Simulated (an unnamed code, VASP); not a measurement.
# Two plane-wave programs on TaN

Contents of INCAR:

```
ALGO = Fast
EDIFF = 1E-7
ENCUT = 520
GGA = PE
ISIF = 2
ISMEAR = 0
LASPH = T
LCHARG = F
LREAL = F
LWAVE = F
NBANDS = 24
NELM = 100
PREC = Accurate
SIGMA = 0.15
```

File KPOINTS:

```
k-points
0
Gamma
  15 15 8
```

POSCAR

```
TaN
1.0
    2.9168996769      0.0000000000      0.0000000000
   -1.4584498385      2.5261092205      0.0000000000
    0.0000000000      0.0000000000      5.9142266377
Ta N
2 2
Direct
   -0.0296899277     -0.0593798553      0.0000000000
    0.0296899277      0.0593798553      0.5000000000
    0.3333333333      0.6666666667      0.2500000000
    0.6666666667      0.3333333333      0.7500000000
```

Input for the unnamed code:

```yaml
crystal:
  lattice:
    - [2.9168996769, 0.0, 0.0]
    - [-1.4584498385, 2.5261092205, 0.0]
    - [0.0, 0.0, 5.9142266377]
  atoms:
    - { symbol: Ta, position: [-0.0296899277, -0.0593798553, 0.0] }
    - { symbol: Ta, position: [0.0296899277, 0.0593798553, 0.5] }
    - { symbol: "N", position: [0.3333333333, 0.6666666667, 0.25] }
    - { symbol: "N", position: [0.6666666667, 0.3333333333, 0.75] }
basis:
  ecutwfc: 520.0
kpoints:
  mp_grid: { grid: [15, 15, 8] }
hamiltonian:
  xc: pbe
  pseudopotentials: { kind: paw, paw: { folder: soft_1 } }
scf:
  occupations: { method: gaussian, width: 0.15 }
output:
  forces: true
  stress: true
  eigenvalues: true
```

Change from the starting cell: mode 4 frozen in at +0.000 Å and mode 5 at -0.150 Å (largest displacements).

Alike in both runs: task single point; functional PBE; k mesh 15 × 15 × 8; occupations gaussian, width 0.15 eV; no spin polarisation.

|  | VASP | unnamed code |
| --- | --- | --- |
| version | VASP 6.6.1 | unnamed code |
| potentials or method | VASP PAW PBE potentials, release 64 (Ta_pv, N) | scalar-relativistic, plane waves, PAW |
| plane-wave cutoff (eV) | 520 | 520 |
| valence electrons in the cell | 32 | 36 |

The unnamed code gave:

| Item | Value |
| --- | --- |
| gap on the k mesh at the Fermi level (eV) | none |
| pressure (GPa) | 3.4 |
| traceless stress, the component that is largest in VASP (GPa) | 1.88 |
| rms of the force components (eV/Å) | 0.779 |

Estimate VASP's values.

gap on the k mesh at the Fermi level (eV): none; pressure (GPa): 4.2; traceless stress, the component that is largest in VASP (GPa): 1.98; rms of the force components (eV/Å): 0.783.

Atom by atom the forces differ by 0.004 eV/Å (rms over components). A gap of «none» marks a metal or a gap that the smearing closes. VASP's potentials hold 32 valence electrons a cell and the unnamed code's 36, so a difference there can come from the potentials and not from the codes.

Neither program's run includes spin-orbit coupling.

Time and hardware:

|  | unnamed code | VASP |
| --- | --- | --- |
| wall time | 29 s | not given |
| run on | 2 threads | 1 core |
| processor | Arm Neoverse N1 | virtual AMD Turin |
| launch command | `dft run input.yaml --threads 2 --pin off --max-ram 4096MiB --backend cpu --events-out ev --progress --plain --runs-dir out` | `mpirun -np 1 vasp_std > vasp.out` |

Each run was timed once on a shared host, so it is rough. A time includes anything else that the run computed. The unnamed code was a development build. These times show the scale of the cost.
